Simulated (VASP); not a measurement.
VCr2Si2: single point with PBE+U

Crystal: VCr2Si2.

```
Cr V Si
1.0
     3.15780    0.00000    0.00000
     1.57890   -5.13613    0.00000
     0.00000    0.00000   -7.74402
Cr V Si
4 2 4
Direct
  0.14200 0.71600 0.93100
  0.85800 0.28400 0.43100
  0.85800 0.28400 0.06900
  0.14200 0.71600 0.56900
  0.40600 0.18800 0.75000
  0.59400 0.81200 0.25000
  0.75500 0.49000 0.75000
  0.24500 0.51000 0.25000
  0.50000 0.00000 0.00000
  0.50000 0.00000 0.50000
```

```yaml
Program: VASP 6.6.1
Task: single point
Functional: PBE
Potentials_or_basis: VASP PAW PBE potentials, release 64 (Cr_sv, V_sv, Si)
Cutoff: 600 eV
k_mesh: 6 × 6 × 3
Occupations: gaussian, width 0.1595 eV
Spin: no spin polarisation
Hubbard_terms: V d U = 4.0 eV
```

- Pressure: 21.3 GPa
- Largest force: 2.710 eV/Å
- Band gap on the k mesh: zero (bands 49 and 50 overlap by 0.72 eV)

Forces in eV/Å, atoms in the order of the input:
```
Cr   0.000  1.090 -0.023
Cr   0.000 -1.090 -0.023
Cr   0.000 -1.090  0.023
Cr   0.000  1.090  0.023
V    0.000  1.304  0.000
V    0.000 -1.304  0.000
Si   0.000 -2.710  0.000
Si   0.000  2.710  0.000
Si   0.000  0.000  0.000
Si   0.000  0.000  0.000
```

Stress tensor (GPa, compression positive):
```
23.37  0.00  0.00
 0.00 18.30  0.00
 0.00  0.00 22.36
```

Levels at points of the mesh, in eV from the Fermi level:
| k point | band 47 | band 48 | band 49 | band 50 | band 51 | band 52 |
| --- | --- | --- | --- | --- | --- | --- |
| (0.00, 0.00, 0.00) | -0.73 | -0.38 | -0.35 | -0.34 | -0.16 | -0.01 |
| (0.50, 0.00, 0.00) | -0.38 | -0.15 | 0.25 | 0.32 | 0.70 | 0.78 |
| (0.00, 0.50, 0.00) | -0.71 | -0.36 | -0.18 | -0.08 | -0.02 | 0.27 |

Eigenvalues of the final occupation matrices:
```csv
site,spin,trace,eigenvalues
site 5 d,1,1.67,0.18 0.23 0.34 0.44 0.49
site 5 d,2,1.67,0.18 0.23 0.34 0.44 0.49
site 6 d,1,1.67,0.18 0.23 0.34 0.44 0.49
site 6 d,2,1.67,0.18 0.23 0.34 0.44 0.49
```

Wall time 4.2 min on 1 thread of Intel(R) Xeon(R) 6975P-C (Granite Rapids), on a shared host, peak memory 0.38 GiB.

Caveat: the cell stands under pressure; the run has no spin polarisation; U without spin polarisation on a metal has little footing; the U is typed as a test and isn't derived for this compound; forces of over 1 eV/Å act on the atoms, so gaps and moduli don't describe the material at rest. Spin polarisation is off, so any magnetic state and its effect on volume and gap are missing.
